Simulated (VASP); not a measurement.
# C (P3_221) in VASP: relaxation of cell and atoms with PBE

Aim: the relaxation of cell and atoms of C with PBE.

Program: VASP 6.6.1. These are calculated values, not measurements. Logs are shortened: lines on timing, memory, paths and dates and some standing lists are left out, and cuts for length are marked.

## 1. The cell of the first run

It takes space group P3_221 (No. 154, trigonal). The conventional cell has a = 3.884 Å, b = 3.884 Å, c = 3.197 Å, α = 90.00°, β = 90.00°, γ = 120.00°. C (site symmetry 2) has 2 C at 1.36 Å within 1.8 Å.

The cell was generated, and may not be a known phase.

## 2. Relaxation of cell and atoms, PBE

Contents of INCAR:

```
SYSTEM = C
PREC     = Accurate       ! precision mode
ENCUT    = 600            ! plane-wave cutoff, eV
EDIFF    = 1E-6           ! SCF threshold, eV
ISMEAR   = 0              ! smearing method
SIGMA    = 0.1            ! smearing width, eV
LREAL    = .False.        ! projectors in reciprocal space
LASPH    = .True.         ! aspherical terms in the spheres
NELM     = 60             ! most SCF steps
ALGO     = Normal         ! electronic algorithm
ISIF     = 3              ! what is computed and relaxed
LWAVE    = .False.        ! write WAVECAR
LCHARG   = .False.        ! write CHGCAR
GGA      = PE             ! functional
IBRION   = 2              ! ionic algorithm
NSW      = 90             ! ionic steps
EDIFFG   = -0.04          ! ionic threshold
```

Contents of KPOINTS:

```
Automatic mesh
0
Gamma
  6 6 6
  0 0 0
```

Contents of POSCAR:

```
C
1.0
    3.8841738427      0.0000000000      0.0000000000
   -1.9420869214      3.3637932205      0.0000000000
    0.0000000000      0.0000000000      3.1968465285
C
3
Direct
    0.0000000000      0.1250000000      0.3333333333
    0.1250000000      0.0000000000      0.6666666667
    0.8750000000      0.8750000000      0.0000000000
```

Potentials or basis: VASP PAW PBE potentials, release 64 (C).

Started as:

```
cat potpaw_PBE.64/C/POTCAR > POTCAR
mpirun -np 1 vasp_std > vasp.out
```

OUTCAR:

```text
SYSTEM = C
   PREC = Accurate
   ENCUT = 600
   EDIFF = 1E-6
   ISMEAR = 0
   LREAL = .False.
   LASPH = .True.
   NELM = 60
   ISIF = 3
   GGA = PE
   IBRION = 2
   NSW = 90
   EDIFFG = -0.04

 ion  position               nearest neighbor table
   1  0.000  0.125  0.333-   3 1.36   2 1.36
   2  0.125  0.000  0.667-   3 1.36   1 1.36
   3  0.875  0.875  0.000-   2 1.36   1 1.36

  LATTYP: Found a hexagonal cell.
 ALAT       =     3.8841738427
 C/A-ratio  =     0.8230441422

  Lattice vectors:

 A1 = (   3.8841738427,   0.0000000000,   0.0000000000)
 A2 = (  -1.9420869214,   3.3637932205,   0.0000000000)
 A3 = (   0.0000000000,   0.0000000000,   3.1968465285)

Analysis of symmetry for initial positions (statically):
=====================================================================
 Subroutine PRICEL returns:
 Original cell was already a primitive cell.

 Routine SETGRP: Setting up the symmetry group for a
 hexagonal supercell.

 Subroutine GETGRP returns: Found  6 space group operations
 (whereof  2 operations were pure point group operations)
 out of a pool of 24 trial point group operations.

The static configuration has the point symmetry C_2 .
 The point group associated with its full space group is D_3 .

Analysis of symmetry for dynamics (positions and initial velocities):
=====================================================================
 Subroutine PRICEL returns:
 Original cell was already a primitive cell.

 Routine SETGRP: Setting up the symmetry group for a
 hexagonal supercell.

 Subroutine GETGRP returns: Found  6 space group operations
 (whereof  2 operations were pure point group operations)
 out of a pool of 24 trial point group operations.

The dynamic configuration has the point symmetry C_2 .
 The point group associated with its full space group is D_3 .

 Subroutine INISYM returns: Found  6 space group operations
 (whereof  2 operations are pure point group operations),
 and found     1 'primitive' translations

----------------------------------------------------------------------------------------

                                     Primitive cell

  volume of cell :      41.7686

  direct lattice vectors                    reciprocal lattice vectors
     3.884173843  0.000000000  0.000000000     0.257455006  0.148641717  0.000000000
    -1.942086921  3.363793220  0.000000000     0.000000000  0.297283434  0.000000000
     0.000000000  0.000000000  3.196846529     0.000000000  0.000000000  0.312808260

  length of vectors
     3.884173843  3.884173843  3.196846529     0.297283434  0.297283434  0.312808260

  position of ions in fractional coordinates (direct lattice)
     0.000000000  0.125000000  0.333333333
     0.125000000  0.000000000  0.666666667
     0.875000000  0.875000000  0.000000000

  ion indices of the primitive-cell ions
   primitive index   ion index
                 1           1
                 2           2
                 3           3

----------------------------------------------------------------------------------------

 KPOINTS: Automatic mesh

Automatic generation of k-mesh.
 Grid dimensions read from file:
 generate k-points for:    6    6    6

 Generating k-lattice:

  Cartesian coordinates                     Fractional coordinates (reciprocal lattice)
     0.042909168  0.024773620  0.000000000     0.166666667  0.000000000  0.000000000
     0.000000000  0.049547239  0.000000000     0.000000000  0.166666667  0.000000000
     0.000000000  0.000000000  0.052134710     0.000000000  0.000000000  0.166666667

  Length of vectors
     0.049547239  0.049547239  0.052134710

  Shift w.r.t. Gamma in fractional coordinates (k-lattice)
     0.000000000  0.000000000  0.000000000

 Subroutine IBZKPT returns following result:
 ===========================================

 Found     34 irreducible k-points:

 Following reciprocal coordinates:
            Coordinates               Weight
  0.000000  0.000000  0.000000      1.000000
  0.166667 -0.000000  0.000000      6.000000
  0.333333 -0.000000  0.000000      6.000000
  0.500000  0.000000  0.000000      3.000000
  0.166667  0.166667  0.000000      6.000000
  0.333333  0.166667  0.000000     12.000000
[... 16 lines left out ...]
  0.500000  0.000000  0.333333      6.000000
  0.166667  0.166667  0.333333     12.000000
 [... further k-points ...]
   k-points           NKPTS =     34   k-points in BZ     NKDIM =     34   number of bands    NBANDS=     10
   number of dos      NEDOS =    301   number of ions     NIONS =      3
   total plane-waves  NPLWV =  28672
   dimension x,y,z NGX =    32 NGY =   32 NGZ =   28
   dimension x,y,z NGXF=    64 NGYF=   64 NGZF=   56
   ions per type =               3
   NGX,Y,Z   is equivalent  to a cutoff of  13.70, 13.70, 14.56 a.u.
   NGXF,Y,Z  is equivalent  to a cutoff of  27.39, 27.39, 29.12 a.u.
 SYSTEM =  C
   PREC   = accura    normal or accurate (medium, high low for compatibility)
   ISTART =      0    job   : 0-new  1-cont  2-samecut
   ICHARG =      2    charge: 1-file 2-atom 10-const
   ISPIN  =      1    spin polarized calculation?
   LNONCOLLINEAR =      F non collinear calculations
   LSORBIT =      F    spin-orbit coupling
   LASPH  =      T    aspherical Exc in radial PAW
   ENCUT  =  600.0 eV  44.10 Ry    6.64 a.u.   7.76  7.76  6.38*2*pi/ulx,y,z
   NELM   =     60;   NELMIN=  2; NELMDL= -5     # of ELM steps
   EDIFF  = 0.1E-05   stopping-criterion for ELM
   LREAL  =      F    real-space projection
   EDIFFG = -.4E-01   stopping-criterion for IOM
   NSW    =     90    number of steps for IOM
   IBRION =      2    ionic relax: 0-MD 1-quasi-New 2-CG
   NFREE  =      1    steps in history (QN), initial steepest desc. (CG)
   ISIF   =      3    stress and relaxation
   ISYM   =      2    0-nonsym 1-usesym 2-fastsym
   POTIM  = 0.5000    time-step for ionic-motion
   TEBEG  =    0.0;   TEEND  =   0.0 temperature during run
   PSTRESS=    0.0 pullay stress
   NELECT =      12.0000    total number of electrons
   NUPDOWN=      -1.0000    fix difference up-down
   EMIN   =  10.00;   EMAX   =-10.00  energy-range for DOS
   EFERMI =   0.00;   METHOD = LEGACY
   ISMEAR =     0;   SIGMA  =   0.10  broadening in eV -4-tet -1-fermi 0-gaus
   EFERMI_NEDOS =   21; number of points for ismear=-14 and -15
   IALGO  =     38    algorithm
   IMIX   =      4    mixing-type and parameters
     AMIX     =   0.40;   BMIX     =  1.00
     AMIX_MAG =   1.60;   BMIX_MAG =  1.00
  volume/ion in A,a.u.               =      13.92        93.96
  Fermi-wavevector in a.u.,A,eV,Ry     =   1.080236  2.041350 15.876773  1.166910
  Thomas-Fermi vector in A             =   2.216222
   LORBIT       =      0    0 simple, 1 ext, 2 COOP (PROOUT), +10 PAW based schemes
   GGA     = PE    functional components
   LHFCALC =     F    Hartree Fock is set to
   AEXX    =    0.0000 exact exchange contribution
   IVDW    =     0    specifies the selected vdW correction
   LEPSILON=     F    determine dielectric tensor
   LRPA    =     F    only Hartree local field effects (RPA)
 conjugate gradient relaxation of ions
 non-spin polarized calculation
 Gauss-broadening in eV      SIGMA  =   0.10
  energy-cutoff  :      600.00
  volume of cell :       41.77
 maximum number of plane-waves:      1423
 NGX is ok and might be reduce to    32

--------------------------------------- Ionic step        1  -------------------------------------------

 number of electron      12.0000001 magnetization

 Free energy of the ion-electron system (eV)
  ---------------------------------------------------
  ext. energy  EPLUGINS =         0.00000000
  ---------------------------------------------------
  free energy    TOTEN  =       -21.58329123 eV

  energy without entropy =      -21.58100184  energy(sigma->0) =      -21.58214653

------------------------ aborting loop because EDIFF is reached ----------------------------------------

  FORCE on cell =-STRESS in cart. coord.  units (eV):
  Direction    XX          YY          ZZ          XY          YZ          ZX
  --------------------------------------------------------------------------------------
  -------------------------------------------------------------------------------------
  Total       -0.6052816     -0.6052816     -0.8238080      0.0000000      0.0000000     -0.0000000
  in kB      -23.2176528    -23.2176528    -31.5999837      0.0000000      0.0000000     -0.0000000
  external PRESSURE =     -26.0117631 kB  Pullay stress =       0.0000000 kB
[... 92 lines left out ...]
  FREE ENERGIE OF THE ION-ELECTRON SYSTEM (eV)
  ---------------------------------------------------
  free  energy   TOTEN  =       -21.6095377703 eV

  energy  without entropy=      -21.6072787212  energy(sigma->0) =      -21.60840825

 E-fermi :   0.4989     XC(G=0):  -8.1264

 val. band max:        0.4648908873   @ k =   0.3333   0.1667   0.3333
 cond. band min:       0.5012458390   @ k =   0.3333   0.1667   0.5000
 fundamental gap:      0.0363549517
 Fermi energy:         0.4989347587

 k-point     1 :       0.0000    0.0000    0.0000
  band No.  band energies     occupation
      1     -16.7058      2.00000
      2      -9.3445      2.00000
      3      -9.3445      2.00000
      4      -4.1163      2.00000
      5      -4.1163      2.00000
      6      -0.3047      2.00000
      7       2.3631      0.00000
      8       2.3631      0.00000
      9       4.2466      0.00000
     10       9.3034      0.00000
[... 287 lines left out ...]
 k-point    24 :       0.1667    0.1667    0.3333
  band No.  band energies     occupation
      1     -15.6687      2.00000
      2     -13.0280      2.00000
      3      -7.0087      2.00000
      4      -4.0916      2.00000
      5      -2.8695      2.00000
      6      -1.2832      2.00000
      7       0.5865      0.21539
      8       4.2138      0.00000
      9       4.9715      0.00000
     10      10.1034      0.00000

 [... further k-points ...]

[... ionic steps 4 to 48 ...]

--------------------------------------- Ionic step       49  -------------------------------------------

 number of electron      11.9999998 magnetization

------------------------ aborting loop because EDIFF is reached ----------------------------------------

  FORCE on cell =-STRESS in cart. coord.  units (eV):
  Direction    XX          YY          ZZ          XY          YZ          ZX
  --------------------------------------------------------------------------------------
  -------------------------------------------------------------------------------------
  Total       -0.0511409     -0.0511409     -0.3474978      0.0000000      0.0000000      0.0000000
  in kB       -1.2845758     -1.2845758     -8.7285688      0.0000000      0.0000000      0.0000000
  external PRESSURE =      -3.7659068 kB  Pullay stress =       0.0000000 kB
[... 59 lines left out ...]
  energy  without entropy=      -24.8811211104  energy(sigma->0) =      -24.88112111

--------------------------------------- Ionic step       51  -------------------------------------------

 number of electron      11.9999998 magnetization

 Free energy of the ion-electron system (eV)
  ---------------------------------------------------
  ext. energy  EPLUGINS =         0.00000000
  ---------------------------------------------------
  free energy    TOTEN  =       -24.88119230 eV

  energy without entropy =      -24.88119230  energy(sigma->0) =      -24.88119230

 E-fermi :  -1.8846     XC(G=0):  -6.3087

 val. band max:       -2.3365413190   @ k =   0.0000   0.0000   0.3333
 cond. band min:      -0.4091050489   @ k =   0.5000   0.0000   0.1667
 fundamental gap:      1.9274362700
 Fermi energy:        -1.8846427251

 k-point     1 :       0.0000    0.0000    0.0000
  band No.  band energies     occupation
      1     -17.7320      2.00000
      2     -12.8577      2.00000
      3     -12.8577      2.00000
      4      -6.5462      2.00000
      5      -6.5462      2.00000
      6       2.4081      0.00000
      7       2.6965      0.00000
      8       2.6965      0.00000
      9       2.6969      0.00000
     10       2.7013      0.00000
[... 287 lines left out ...]
 k-point    24 :       0.1667    0.1667    0.3333
  band No.  band energies     occupation
      1     -17.0674      2.00000
      2     -15.2972      2.00000
      3     -10.8000      2.00000
      4      -5.7404      2.00000
      5      -5.5655      2.00000
      6      -2.5778      2.00000
      7      -2.4130      2.00000
      8       4.6579      0.00000
      9       7.4746      0.00000
     10       7.6507      0.00000

 [... further k-points ...]

------------------------ aborting loop because EDIFF is reached ----------------------------------------

  FORCE on cell =-STRESS in cart. coord.  units (eV):
  Direction    XX          YY          ZZ          XY          YZ          ZX
  --------------------------------------------------------------------------------------
  -------------------------------------------------------------------------------------
  Total       -0.0556533     -0.0556533      0.0677363      0.0000000      0.0000000      0.0000000
  in kB       -1.3952280     -1.3952280      1.6981497      0.0000000      0.0000000      0.0000000
  external PRESSURE =      -0.3641021 kB  Pullay stress =       0.0000000 kB
[... 18 lines left out ...]
  FREE ENERGIE OF THE ION-ELECTRON SYSTEM (eV)
  ---------------------------------------------------
  free  energy   TOTEN  =       -24.8811923007 eV

  energy  without entropy=      -24.8811923007  energy(sigma->0) =      -24.88119230

 reached required accuracy - stopping structural energy minimisation
```

Run time: 4.7 min. Hardware: 1 thread of AMD EPYC 9R45 (Zen 5), shared host; peak memory 0.14 GiB.

What came out:

- Free energy: -24.8812 eV
- Relaxed volume: 21.30 Å³/atom
- Relaxed cell: a = 4.383 Å, b = 4.383 Å, c = 3.842 Å, α = 90.00°, β = 90.00°, γ = 120.00°
- Space group after relaxing (to 0.1 Å): P6/mmm (No. 191)
- Pressure after relaxing: 0.0 GPa
- Largest force after relaxing: 0.036 eV/Å
- Band gap on the k mesh: zero (bands 6 and 7 overlap by 7.06 eV)

Forces in eV/Å, atoms in the order of the input:
```
C    0.018 -0.031  0.000
C   -0.036  0.000  0.000
C    0.018  0.031  0.000
```

Final structure:
```cif
data_structure
_symmetry_space_group_name_H-M 'P 1'
_symmetry_Int_Tables_number 1
_cell_length_a 4.3826
_cell_length_b 4.3826
_cell_length_c 3.8421
_cell_angle_alpha 90.000
_cell_angle_beta 90.000
_cell_angle_gamma 120.000
_cell_volume 63.91
loop_
_atom_site_label
_atom_site_type_symbol
_atom_site_fract_x
_atom_site_fract_y
_atom_site_fract_z
_atom_site_occupancy
C1 C 0.00000 0.00090 0.33333 1
C2 C 0.00090 0.00000 0.66667 1
C3 C 0.99910 0.99910 0.00000 1
```

Caveat: the volume moved by over 15 % at a fixed basis, so the end points are rough; this functional lacks dispersion, which binds layers or chains, so the pressure and a relaxed spacing across them are unreliable.

The gap in the log of VASP goes by the Fermi energy; the results here count the filled bands.